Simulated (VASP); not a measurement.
# Li in VASP: relaxation of the atoms with PBEsol

Aim: the relaxation of the atoms of Li with PBEsol.

Program: VASP 6.6.1. These are calculated values, not measurements. Logs are shortened: lines on timing, memory, paths and dates and some standing lists are left out, and cuts for length are marked.

### Step 1. The cell of the first run

The cell holds a slab with vacuum, 6 atoms: a = 4.850 Å, b = 4.850 Å, c = 24.950 Å, α = 90.00°, β = 90.00°, γ = 120.00°.

### Step 2. Relaxation of the atoms, PBEsol

INCAR reads:

```
SYSTEM = Li
PREC = Accurate ; ENCUT = 520
EDIFF = 1E-7 ; ISMEAR = -1
SIGMA = 0.08 ; LREAL = .FALSE.
LASPH = .TRUE. ; NELM = 100
ALGO = Normal ; ISIF = 2
LWAVE = .FALSE. ; LCHARG = .FALSE.
LDIPOL = .TRUE. ; IDIPOL = 3
DIPOL = 0.5 0.5 0.500 ; GGA = PS
IBRION = 2 ; NSW = 32
EDIFFG = -0.01
```

KPOINTS reads:

```
Automatic mesh
0
G
  8 8 1
  0 0 0
```

POSCAR reads:

```
Li
1.0
    4.8503675482      0.0000000000      0.0000000000
   -2.4251837741      4.2005415145      0.0000000000
    0.0000000000      0.0000000000     24.9504000000
Li
6
Direct
    0.1666666667      0.3333333333      0.4012928846
    0.5000000000      1.0000000000      0.4446369065
    0.8333333333      0.6666666667      0.4789469193
    0.1666666667      0.3333333333      0.5210530917
    0.5000000000      1.0000000000      0.5553630948
    0.8333333333      0.6666666667      0.5987071029
```

Potentials or basis: VASP PAW PBE potentials, release 64 (Li_sv).

The run is started by

```
> cat potpaw_PBE.64/Li_sv/POTCAR > POTCAR
> mpirun -np 1 vasp_std > vasp.out
```

OUTCAR:

```text
SYSTEM = Li
   PREC = Accurate
   ENCUT = 520
   EDIFF = 1E-7
   ISMEAR = -1
   LREAL = .FALSE.
   LASPH = .TRUE.
   NELM = 100
   ISIF = 2
   GGA = PS
   IBRION = 2
   NSW = 32
   EDIFFG = -0.01

 ion  position               nearest neighbor table
   1  0.167  0.333  0.401-
   2  0.500  0.000  0.445-
   3  0.833  0.667  0.479-
   4  0.167  0.333  0.521-
   5  0.500  0.000  0.555-
   6  0.833  0.667  0.599-

  LATTYP: Found a hexagonal cell.
 ALAT       =     4.8503675482
 C/A-ratio  =     5.1440225410

  Lattice vectors:

 A1 = (   4.8503675482,   0.0000000000,   0.0000000000)
 A2 = (  -2.4251837741,   4.2005415145,   0.0000000000)
 A3 = (   0.0000000000,   0.0000000000,  24.9504000000)

Analysis of symmetry for initial positions (statically):
=====================================================================
 Subroutine PRICEL returns:
 Original cell was already a primitive cell.

 Routine SETGRP: Setting up the symmetry group for a
 hexagonal supercell.

 Subroutine GETGRP returns: Found 12 space group operations
 (whereof  4 operations were pure point group operations)
 out of a pool of 24 trial point group operations.

The static configuration has the point symmetry C_2h.
 The point group associated with its full space group is D_3d.

Analysis of symmetry for dynamics (positions and initial velocities):
=====================================================================
 Subroutine PRICEL returns:
 Original cell was already a primitive cell.

 Routine SETGRP: Setting up the symmetry group for a
 hexagonal supercell.

 Subroutine GETGRP returns: Found 12 space group operations
 (whereof  4 operations were pure point group operations)
 out of a pool of 24 trial point group operations.

The dynamic configuration has the point symmetry C_2h.
 The point group associated with its full space group is D_3d.

 Subroutine INISYM returns: Found 12 space group operations
 (whereof  4 operations are pure point group operations),
 and found     1 'primitive' translations

----------------------------------------------------------------------------------------

                                     Primitive cell

  volume of cell :     508.3437

  direct lattice vectors                    reciprocal lattice vectors
     4.850367548  0.000000000  0.000000000     0.206169943  0.119032272  0.000000000
    -2.425183774  4.200541515  0.000000000     0.000000000  0.238064544  0.000000000
     0.000000000  0.000000000 24.950400000     0.000000000  0.000000000  0.040079518

  length of vectors
     4.850367548  4.850367548 24.950400000     0.238064544  0.238064544  0.040079518

  position of ions in fractional coordinates (direct lattice)
     0.166666667  0.333333333  0.401292885
     0.500000000  0.000000000  0.444636907
     0.833333333  0.666666667  0.478946919
     0.166666667  0.333333333  0.521053092
     0.500000000  0.000000000  0.555363095
     0.833333333  0.666666667  0.598707103

  ion indices of the primitive-cell ions
   primitive index   ion index
                 1           1
                 2           2
                 3           3
                 4           4
                 5           5
                 6           6

----------------------------------------------------------------------------------------

 KPOINTS: Automatic mesh

Automatic generation of k-mesh.
 Grid dimensions read from file:
 generate k-points for:    8    8    1

 Generating k-lattice:

  Cartesian coordinates                     Fractional coordinates (reciprocal lattice)
     0.025771243  0.014879034  0.000000000     0.125000000  0.000000000  0.000000000
     0.000000000  0.029758068  0.000000000     0.000000000  0.125000000  0.000000000
     0.000000000  0.000000000  0.040079518     0.000000000  0.000000000  1.000000000

  Length of vectors
     0.029758068  0.029758068  0.040079518

  Shift w.r.t. Gamma in fractional coordinates (k-lattice)
     0.000000000  0.000000000  0.000000000

 Subroutine IBZKPT returns following result:
 ===========================================

 Found     10 irreducible k-points:

 Following reciprocal coordinates:
            Coordinates               Weight
  0.000000  0.000000  0.000000      1.000000
  0.125000  0.000000  0.000000      6.000000
  0.250000  0.000000  0.000000      6.000000
  0.375000  0.000000  0.000000      6.000000
  0.500000  0.000000  0.000000      3.000000
  0.125000  0.125000  0.000000      6.000000
  0.250000  0.125000  0.000000     12.000000
  0.375000  0.125000  0.000000     12.000000
  0.250000  0.250000  0.000000      6.000000
  0.375000  0.250000  0.000000      6.000000
   k-points           NKPTS =     10   k-points in BZ     NKDIM =     10   number of bands    NBANDS=     13
   number of dos      NEDOS =    301   number of ions     NIONS =      6
   total plane-waves  NPLWV = 248832
   dimension x,y,z NGX =    36 NGY =   36 NGZ =  192
   dimension x,y,z NGXF=    72 NGYF=   72 NGZF=  384
   ions per type =               6
   NGX,Y,Z   is equivalent  to a cutoff of  12.34, 12.34, 12.79 a.u.
   NGXF,Y,Z  is equivalent  to a cutoff of  24.68, 24.68, 25.59 a.u.
 SYSTEM =  Li
   PREC   = accura    normal or accurate (medium, high low for compatibility)
   ISTART =      0    job   : 0-new  1-cont  2-samecut
   ICHARG =      2    charge: 1-file 2-atom 10-const
   ISPIN  =      1    spin polarized calculation?
   LNONCOLLINEAR =      F non collinear calculations
   LSORBIT =      F    spin-orbit coupling
   LASPH  =      T    aspherical Exc in radial PAW
   ENCUT  =  520.0 eV  38.22 Ry    6.18 a.u.   9.02  9.02 46.39*2*pi/ulx,y,z
   NELM   =    100;   NELMIN=  2; NELMDL= -5     # of ELM steps
   EDIFF  = 0.1E-06   stopping-criterion for ELM
   LREAL  =      F    real-space projection
   EDIFFG = -.1E-01   stopping-criterion for IOM
   NSW    =     32    number of steps for IOM
   IBRION =      2    ionic relax: 0-MD 1-quasi-New 2-CG
   NFREE  =      1    steps in history (QN), initial steepest desc. (CG)
   ISIF   =      2    stress and relaxation
   ISYM   =      2    0-nonsym 1-usesym 2-fastsym
   POTIM  = 0.5000    time-step for ionic-motion
   TEBEG  =    0.0;   TEEND  =   0.0 temperature during run
   PSTRESS=    0.0 pullay stress
   NELECT =      18.0000    total number of electrons
   NUPDOWN=      -1.0000    fix difference up-down
   EMIN   =  10.00;   EMAX   =-10.00  energy-range for DOS
   EFERMI =   0.00;   METHOD = LEGACY
   ISMEAR =    -1;   SIGMA  =   0.08  broadening in eV -4-tet -1-fermi 0-gaus
   EFERMI_NEDOS =   21; number of points for ismear=-14 and -15
   IALGO  =     38    algorithm
   IMIX   =      4    mixing-type and parameters
     AMIX     =   0.40;   BMIX     =  1.00
     AMIX_MAG =   1.60;   BMIX_MAG =  1.00
  volume/ion in A,a.u.               =      84.72       571.75
  Fermi-wavevector in a.u.,A,eV,Ry     =   0.537584  1.015887  3.932040  0.288997
  Thomas-Fermi vector in A             =   1.563425
   LORBIT       =      0    0 simple, 1 ext, 2 COOP (PROOUT), +10 PAW based schemes
   GGA     = PS    functional components
   LHFCALC =     F    Hartree Fock is set to
   AEXX    =    0.0000 exact exchange contribution
   IVDW    =     0    specifies the selected vdW correction
   LEPSILON=     F    determine dielectric tensor
   LRPA    =     F    only Hartree local field effects (RPA)
 conjugate gradient relaxation of ions
 non-spin polarized calculation
  energy-cutoff  :      520.00
  volume of cell :      508.34
 maximum number of plane-waves:     13739
 NGX is ok and might be reduce to    36

 dipolmoment           0.000000      0.000000     -0.000000 electrons x Angstroem

 number of electron      18.0000041 magnetization

 dipolmoment           0.000000      0.000000      0.000000 electrons x Angstroem

 Free energy of the ion-electron system (eV)
  ---------------------------------------------------
  ext. energy  EPLUGINS =         0.00000000
  ---------------------------------------------------
  free energy    TOTEN  =       -10.37285292 eV

  energy without entropy =      -10.30774348  energy(sigma->0) =      -10.34029820

 E-fermi :  -2.0022     XC(G=0):  -2.4481

 val. band max:       -2.0523233471   @ k =   0.5000   0.0000   0.0000
 cond. band min:      -1.9989137456   @ k =   0.1250   0.1250   0.0000
 fundamental gap:      0.0534096015
 Fermi energy:        -2.0021651647

 k-point     1 :       0.0000    0.0000    0.0000
  band No.  band energies     occupation
      1     -49.0496      2.00000
      2     -49.0495      2.00000
      3     -48.2775      2.00000
      4     -48.2680      2.00000
      5     -47.8770      2.00000
      6     -47.8648      2.00000
      7      -5.1562      2.00000
      8      -3.8131      2.00000
      9      -2.3187      1.96247
     10      -0.7871      0.00000
     11       0.4968      0.00000
     12       0.6602      0.00000
     13       0.6602      0.00000

 k-point     2 :       0.1250    0.0000    0.0000
  band No.  band energies     occupation
      1     -49.0496      2.00000
      2     -49.0496      2.00000
      3     -48.2774      2.00000
      4     -48.2680      2.00000
      5     -47.8766      2.00000
      6     -47.8653      2.00000
      7      -5.0575      2.00000
      8      -3.7086      2.00000
      9      -2.2104      1.86211
     10      -0.7307      0.00000
     11      -0.3529      0.00000
[... 115 lines left out ...]
 k-point    10 :       0.3750    0.2500    0.0000
  band No.  band energies     occupation
      1     -49.0496      2.00000
      2     -49.0496      2.00000
      3     -48.2773      2.00000
      4     -48.2680      2.00000
      5     -47.8719      2.00000
      6     -47.8703      2.00000
      7      -3.2993      2.00000
      8      -3.2874      2.00000
      9      -2.5540      1.99798
     10      -1.9210      0.53227
     11      -1.7636      0.09653
     12      -1.0269      0.00001
     13      -0.4900      0.00000

------------------------ aborting loop because EDIFF is reached ----------------------------------------

 vacuum level on the upper side and lower side of the slab       (xc-potential included)        -0.065        -0.065

  FORCE on cell =-STRESS in cart. coord.  units (eV):
  Direction    XX          YY          ZZ          XY          YZ          ZX
  --------------------------------------------------------------------------------------
  -------------------------------------------------------------------------------------
  Total       -0.7386384     -0.7386384     -0.0783476      0.0000000      0.0000000     -0.0000000
  in kB       -2.3280108     -2.3280108     -0.2469329      0.0000000      0.0000000     -0.0000000
  external PRESSURE =      -1.6343182 kB  Pullay stress =       0.0000000 kB

 VOLUME and BASIS-vectors are now :
 -----------------------------------------------------------------------------
  energy-cutoff  :      520.00
  volume of cell :      508.34
      direct lattice vectors                 reciprocal lattice vectors
     4.850367548  0.000000000  0.000000000     0.206169943  0.119032272  0.000000000
    -2.425183774  4.200541515  0.000000000     0.000000000  0.238064544  0.000000000
     0.000000000  0.000000000 24.950400000     0.000000000  0.000000000  0.040079518

 POSITION                                       TOTAL-FORCE (eV/Angst)
 -----------------------------------------------------------------------------------
      0.00000      1.40018     10.01242         0.000000      0.000000     -0.006036
      2.42518      0.00000     11.09387         0.000000     -0.000000     -0.001238
      2.42518      2.80036     11.94992         0.000000     -0.000000     -0.001125
      0.00000      1.40018     13.00048        -0.000000     -0.000000      0.001125
      2.42518      0.00000     13.85653        -0.000000     -0.000000      0.001238
      2.42518      2.80036     14.93798         0.000000     -0.000000      0.006036
 -----------------------------------------------------------------------------------
    total drift:                                0.000000     -0.000000     -0.000005

  FREE ENERGIE OF THE ION-ELECTRON SYSTEM (eV)
  ---------------------------------------------------
  free  energy   TOTEN  =       -10.3728529220 eV

  energy  without entropy=      -10.3077434753  energy(sigma->0) =      -10.34029820

 reached required accuracy - stopping structural energy minimisation

 vacuum level on the upper side and lower side of the slab         0.922         0.922
```

It took 3.4 min on 1 thread of AMD EPYC 7R43 (Zen 3), shared host; peak memory 0.49 GiB.

What came out:

| Item | Value |
| --- | --- |
| Free energy | -10.3729 eV |
| Largest force after relaxing | 0.006 eV/Å |
| Band gap on the k mesh | zero (bands 9 and 10 overlap by 0.47 eV) |

Forces in eV/Å, atoms in the order of the input:
```
Li   0.000  0.000 -0.006
Li   0.000  0.000 -0.001
Li   0.000  0.000 -0.001
Li   0.000  0.000  0.001
Li   0.000  0.000  0.001
Li   0.000  0.000  0.006
```

Final structure:
```
CELL_PARAMETERS angstrom
4.85037 0.00000 0.00000
-2.42518 4.20054 0.00000
0.00000 0.00000 24.95040
ATOMIC_POSITIONS crystal
Li 0.16667 0.33333 0.40129
Li 0.50000 0.00000 0.44464
Li 0.83333 0.66667 0.47895
Li 0.16667 0.33333 0.52105
Li 0.50000 0.00000 0.55536
Li 0.83333 0.66667 0.59871
```

Caveat: the cutoff is under 1.25 times the usual one of these potentials, so pressure, stress and relaxed cells hold a basis-set (Pulay) error; the relaxation stopped at its first step, so nothing moved; the PAW data sets were made with another functional, which shifts forces and pressure a little.

The gap in the log of VASP goes by the Fermi energy; the results here count the filled bands.